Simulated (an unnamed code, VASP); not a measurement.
## One calculation of C, two programs

```
C
1.0
     2.44481    0.00000    0.00000
    -1.22240    2.11727    0.00000
     0.00000    0.00000   20.51984
C
12
Cartesian
  0.0000 0.0000 18.8718
  0.0000 1.4115 18.8713
  0.0000 0.0000 15.3284
  0.0000 1.4115 15.3279
  1.2224 0.7058 5.1919
  0.0000 0.0000 5.1914
  1.2224 0.7058 1.6485
  0.0000 0.0000 1.6480
  0.0000 1.4115 12.0319
  1.2224 0.7058 12.0314
  0.0000 1.4115 8.4885
  1.2224 0.7058 8.4879
```

Alike in both runs: task single point; functional LDA; k mesh 18 × 18 × 2; occupations gaussian, width 0.01 eV; no spin polarisation.

|  | VASP | unnamed code |
| --- | --- | --- |
| version | VASP 6.6.1 | unnamed code |
| potentials or method | VASP PAW LDA potentials, release 64 (C) | scalar-relativistic, plane waves, PAW |
| plane-wave cutoff (eV) | 520 | 420 |
| valence electrons in the cell | 48 | 48 |

```tsv
	VASP	unnamed code	unnamed code less VASP
gap on the k mesh at the Fermi level (eV)	0.24	0.24	-0.001
least direct gap on the mesh (eV)	0.24	0.24	-0.001
pressure (GPa)	0.8	0.1	-0.79
traceless stress, the component that is largest in VASP (GPa)	-0.73	0.18	+0.908
```

LDA's correlation is that of Perdew and Zunger in VASP and of Perdew and Wang (1992) in the unnamed code. The unnamed code's warnings: band edges overlap.

Cost of the runs:

- unnamed code: 91 s of wall time on 1 thread of an Arm Neoverse V1, started by `dft run input.yaml --threads 1 --pin off --max-ram 2560MiB --backend cpu --events-out ev --progress --plain --runs-dir out`.

Each time is that of a single run on a shared host, so it is rough. A run may also have computed things that aren't shown. The unnamed code was a development build.
